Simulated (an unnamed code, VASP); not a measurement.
## Two plane-wave programs on AlClF2

INCAR

```
SYSTEM = AlClF2
PREC = Accurate ; ENCUT = 520
EDIFF = 1E-7 ; ISMEAR = 0
SIGMA = 0.1 ; LREAL = .False.
LASPH = .True. ; NELM = 80
ALGO = Normal ; ISIF = 2
LWAVE = .False. ; LCHARG = .False.
GGA = PE ; NBANDS = 20
```

The input KPOINTS:

```
Automatic mesh
0
Gamma
  6 6 6
  0 0 0
```

Contents of POSCAR:

```
AlClF2
1.0
    0.0000000000      3.7468711100      3.9343718000
    2.2098320000      0.0000000000      3.9343718000
    2.2098320000      3.7468711100      0.0000000000
Al Cl F
1 1 2
Direct
    0.0000000000      0.0000000000      0.0000000000
    0.5000000000      0.5000000000      0.5000000000
    0.3398338300      0.6601661700      0.3398338300
    0.6601661700      0.3398338300      0.6601661700
```

Input for the unnamed code:

```yaml
crystal:
  lattice:
    - [0.0, 3.74687111, 3.9343718]
    - [2.209832, 0.0, 3.9343718]
    - [2.209832, 3.74687111, 0.0]
  atoms:
    - { symbol: Al, position: [0.0, 0.0, 0.0] }
    - { symbol: Cl, position: [0.5, 0.5, 0.5] }
    - { symbol: F, position: [0.33983383, 0.66016617, 0.33983383] }
    - { symbol: F, position: [0.66016617, 0.33983383, 0.66016617] }
basis:
  ecutwfc: 420
kpoints:
  mp_grid: { grid: [6, 6, 6] }
hamiltonian:
  xc: pbe
scf:
  occupations: { method: gaussian, width: 0.1 }
  lower_state_search: "off"
output:
  forces: true
  stress: true
  eigenvalues: true
```

Alike in both runs: task single point; functional PBE; k mesh 6 × 6 × 6; occupations gaussian, width 0.1 eV; no spin polarisation.

|  | VASP | unnamed code |
| --- | --- | --- |
| version | VASP 6.6.1 | unnamed code |
| potentials or method | VASP PAW PBE potentials, release 64 (Al, Cl, F) | scalar-relativistic, plane waves, PAW |
| plane-wave cutoff (eV) | 520 | 420 |
| valence electrons in the cell | 24 | 24 |

```tsv
	VASP	unnamed code	unnamed code less VASP
gap on the k mesh at the Fermi level (eV)	none	none	-
rms of the force components (eV/Å)	19.030	21.143	+2.1127
```

Atom by atom the forces differ by 2.113 eV/Å (rms over components). A gap of «none» marks a metal or a gap that the smearing closes.

Time and hardware:

- unnamed code: 3 s of wall time on 1 thread of an Arm Neoverse V2, started by `dft run input.yaml --threads 1 --pin off --max-ram 2560MiB --backend cpu --events-out ev --progress --plain --runs-dir out`.

Each time is that of a single run on a host shared with other jobs, which can slow it. A time includes anything else that the run computed. The unnamed code was a development build.
